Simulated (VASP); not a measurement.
Write the native input for VASP 6.6.1 that does the following.

```yaml
Task: single point
Functional: PBEsol
Potentials_or_basis: VASP PAW PBE potentials, release 64 (Ti_sv, Al)
Cutoff: 520 eV
k_mesh: 14 × 14 × 10
Occupations: gaussian, width 0.1 eV
Spin: no spin polarisation
Dipole_correction: no
Further_INCAR_settings: ALGO = Normal; EDIFF = 1e-06; NBANDS = 14
```

The structure of TiAl lies in POSCAR:

```
TiAl
1.0
    2.6768146740      0.0000000000      0.0000000000
    0.0000000000      2.6768146740      0.0000000000
    0.0000000000      0.0000000000      3.8689206696
Ti Al
1 1
Direct
    0.5000000000      0.5000000000      0.5000000000
    0.0000000000      0.0000000000      0.0000000000
```

The input as run:

INCAR

```
SYSTEM = TiAl
PREC     = Accurate       ! precision mode
ENCUT    = 520            ! plane-wave cutoff, eV
EDIFF    = 1E-6           ! SCF threshold, eV
ISMEAR   = 0              ! smearing method
SIGMA    = 0.1            ! smearing width, eV
LREAL    = .FALSE.        ! projectors in reciprocal space
LASPH    = .TRUE.         ! aspherical terms in the spheres
NELM     = 60             ! most SCF steps
ALGO     = Normal         ! electronic algorithm
ISIF     = 2              ! what is computed and relaxed
LWAVE    = .FALSE.        ! write WAVECAR
LCHARG   = .FALSE.        ! write CHGCAR
GGA      = PS             ! functional
NBANDS   = 14             ! bands
```

KPOINTS

```
regular mesh
0
G
  14 14 10
  0 0 0
```

Potentials or basis: VASP PAW PBE potentials, release 64 (Ti_sv, Al).

Command:

```console
$ cat potpaw_PBE.64/Ti_sv/POTCAR potpaw_PBE.64/Al/POTCAR > POTCAR
$ mpirun -np 1 vasp_std > vasp.out
```

It gave:

```json
{
  "Pressure": "20.1 GPa",
  "Band gap on the k mesh": "zero (an odd number of electrons rules out a gap without spin polarisation)"
}
```

Caveat: the cell stands under pressure; the PAW data sets were made with another functional, which shifts forces and pressure a little.

It took 25 s on 1 thread of AMD EPYC 9R45 96-Core Processor (Zen 5), with other jobs on the host, peak memory 0.17 GiB.
